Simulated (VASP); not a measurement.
CdS, 4 atoms in the cell. The structure is hexagonal, space group P6_3mc (No. 186). Conventional cell: a = 4.136 Å, b = 4.136 Å, c = 6.753 Å, α = 90.00°, β = 90.00°, γ = 120.00°. Within 3.3 Å of Cd (site symmetry 3m) lie 4 S at 2.53 to 2.54 Å. S (site symmetry 3m) has 4 Cd at 2.53 to 2.54 Å within 3.3 Å. 

| Item | Value |
| --- | --- |
| Program | VASP 6.6.1 |
| Task | single point |
| Functional | LDA |
| Potentials or basis | VASP PAW LDA potentials, release 64 (Cd, S) |
| Cutoff | 500 eV |
| k mesh | 8 × 8 × 5 |
| Occupations | gaussian, width 0.05 eV |
| Spin | no spin polarisation |
| Dipole correction | no |
| Further INCAR settings | ALGO = Normal; EDIFF = 1e-06; NBANDS = 26 |

Potentials or basis: VASP PAW LDA potentials, release 64 (Cd, S).

Command:

```sh
$ cat potpaw_LDA.64/Cd/POTCAR potpaw_LDA.64/S/POTCAR > POTCAR
$ mpirun -np 1 vasp_std > vasp.out
```

Hardware: 1 thread of Intel(R) Xeon(R) Processor (Emerald Rapids), with other jobs on the host.

**Question.** Estimate the wall time of this run.

**Answer.** It took 40 s on 1 thread of Intel(R) Xeon(R) Processor (Emerald Rapids), with other jobs on the host, peak memory 0.2 GiB. Counts: scf iterations 14, k points 30.
